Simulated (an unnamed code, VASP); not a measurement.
Al2O3 in VASP and in the unnamed code

The input INCAR:

```
ALGO = Normal ; EDIFF = 1E-6
ENCUT = 520 ; GGA = PE
ISIF = 2 ; ISMEAR = 0
LASPH = True ; LCHARG = False
LREAL = False ; LWAVE = False
NBANDS = 35 ; NELM = 80
PREC = Accurate ; SIGMA = 0.05
```

The input KPOINTS:

```
k-points
0
Gamma
  6 6 6
```

POSCAR

```
Al2O3
1.0
    2.2623442438      1.3061650581      4.9389991301
   -2.2623442438      1.3061650581      4.9389991301
    0.0000000000     -2.6123301163      4.9389991301
Al O
4 6
Direct
    0.8635611633      0.8635611633      0.8635611633
    0.6364388367      0.6364388367      0.6364388367
    0.1364388367      0.1364388367      0.1364388367
    0.3635611633      0.3635611633      0.3635611633
    0.0561574040      0.4438425960      0.7500000000
    0.7500000000      0.0561574040      0.4438425960
    0.4438425960      0.7500000000      0.0561574040
    0.9438425960      0.5561574040      0.2500000000
    0.2500000000      0.9438425960      0.5561574040
    0.5561574040      0.2500000000      0.9438425960
```

Input for the unnamed code:

```yaml
crystal:
  lattice:
    - [2.2623442438, 1.3061650581, 4.9389991301]
    - [-2.2623442438, 1.3061650581, 4.9389991301]
    - [0.0, -2.6123301163, 4.9389991301]
  atoms:
    - { symbol: Al, position: [0.8635611633, 0.8635611633, 0.8635611633] }
    - { symbol: Al, position: [0.6364388367, 0.6364388367, 0.6364388367] }
    - { symbol: Al, position: [0.1364388367, 0.1364388367, 0.1364388367] }
    - { symbol: Al, position: [0.3635611633, 0.3635611633, 0.3635611633] }
    - { symbol: O, position: [0.056157404, 0.443842596, 0.75] }
    - { symbol: O, position: [0.75, 0.056157404, 0.443842596] }
    - { symbol: O, position: [0.443842596, 0.75, 0.056157404] }
    - { symbol: O, position: [0.943842596, 0.556157404, 0.25] }
    - { symbol: O, position: [0.25, 0.943842596, 0.556157404] }
    - { symbol: O, position: [0.556157404, 0.25, 0.943842596] }
basis:
  ecutwfc: 520.0
kpoints:
  mp_grid: { grid: [6, 6, 6] }
hamiltonian:
  xc: pbe
  pseudopotentials: { kind: paw, paw: { folder: soft_1 } }
scf:
  occupations: { method: gaussian, width: 0.05 }
output:
  forces: true
  stress: true
  eigenvalues: true
```

Alike in both runs: task single point; functional PBE; k mesh 6 × 6 × 6; occupations gaussian, width 0.05 eV; no spin polarisation.

```csv
,VASP,unnamed code
version,VASP 6.6.1,unnamed code
potentials or method,"VASP PAW PBE potentials, release 64 (Al, O)","scalar-relativistic, plane waves, PAW"
plane-wave cutoff (eV),520,520
valence electrons in the cell,48,48
```

```csv
,VASP,unnamed code,unnamed code less VASP
gap on the k mesh at the Fermi level (eV),4.37,4.38,+0.007
least direct gap on the mesh (eV),4.37,4.38,+0.007
pressure (GPa),14.8,14.8,0.00
"traceless stress, the component that is largest in VASP (GPa)",-50.00,-49.70,+0.304
rms of the force components (eV/Å),0.764,0.750,-0.0134
```

Atom by atom the forces differ by 0.015 eV/Å (rms over components).

Run times:

|  | VASP | unnamed code |
| --- | --- | --- |
| wall time | not given | 7.6 s |
| run on | 1 core | 2 threads |
| processor | AMD EPYC 9R45 (Zen 5) | Arm Neoverse N1 |
| launch command | `mpirun -np 1 vasp_std > vasp.out` | `dft run input.yaml --threads 2 --pin off --max-ram 4096MiB --backend cpu --events-out ev --progress --plain --runs-dir out` |

Each time is that of a single run on a shared host, so it is rough. A run may also have computed things that aren't shown. The unnamed code was a development build. These times show the scale of the cost.
